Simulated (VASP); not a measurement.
HBr, 4 atoms in the cell. Symmetry: Cmc2_1, No. 36, orthorhombic system. Conventional cell: a = 5.814 Å, b = 5.168 Å, c = 5.474 Å, α = 90.00°, β = 90.00°, γ = 90.00°. H (site symmetry m) has 1 Br at 1.33 Å within 1.8 Å. Within 1.8 Å of Br (site symmetry m) lie 1 H at 1.33 Å.  This cell differs from its parent crystal: strain -0.050 along x and y, -0.025 along z.

| Item | Value |
| --- | --- |
| Program | VASP 6.6.1 |
| Task | single point |
| Functional | PBEsol |
| Potentials or basis | VASP PAW PBE potentials, release 64 (H, Br) |
| Cutoff | 500 eV |
| k mesh | 6 × 6 × 4 |
| Occupations | gaussian, width 0.05 eV |
| Spin | no spin polarisation |
| Dipole correction | no |
| Further INCAR settings | ALGO = Normal; EDIFF = 1e-06; NBANDS = 16 |

Potentials or basis: VASP PAW PBE potentials, release 64 (H, Br).

Launch:

```bash
$ cat potpaw_PBE.64/H/POTCAR potpaw_PBE.64/Br/POTCAR > POTCAR
$ mpirun -np 1 vasp_std > vasp.out
```

Hardware: 1 thread of Intel Xeon 8481C, on a shared host.

Problem. Estimate the wall time of this run.

Solution. Run time: 50 s on 1 thread of Intel Xeon 8481C, with other jobs on the host, peak memory 0.2 GiB. Counts: scf iterations 13, k points 39.
